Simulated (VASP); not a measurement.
Crystal: InP.

```xyz
2
Lattice="0.0000 2.9538 2.9538 2.9538 0.0000 2.9538 2.9538 2.9538 0.0000" Properties=species:S:1:pos:R:3 pbc="T T T"
In    0.0000    0.0000    0.0000
P     1.4769    1.4769    1.4769
```

Base run:

- Program: VASP 6.6.1
- Functional: PBE0
- Potentials or basis: VASP PAW PBE potentials, release 64 (In_d, P)
- Cutoff: 520 eV
- k mesh: 6 × 6 × 6
- Occupations: gaussian, width 0.01 eV
- Spin: no spin polarisation

Its results: band gap on the k mesh 1.99 eV; pressure -0.6 GPa.

The run is repeated on the same cell with these changes: functional from PBE0 to HSE06; further incar settings from ALGO = Normal; EDIFF = 1e-06; NBANDS = 16 to ALGO = Normal; EDIFF = 1e-07; NBANDS = 16. What comes out?

Band gap on the k mesh 1.35 eV; pressure -0.3 GPa.

Caveats: the PAW data sets were made with another functional, which shifts forces and pressure a little; spin-orbit coupling is left out, which moves the levels of the heavy elements.

Wall times with 2 atoms in the input: PBE0 single point, 28 min; HSE06 single point, 40 min. They ran on one MPI rank of AMD EPYC 9R14 (Zen 4). Launch command: `mpirun -np 1 vasp_std > vasp.out`. This isn't a like-for-like benchmark. The hosts were shared with other jobs, which can slow a run.
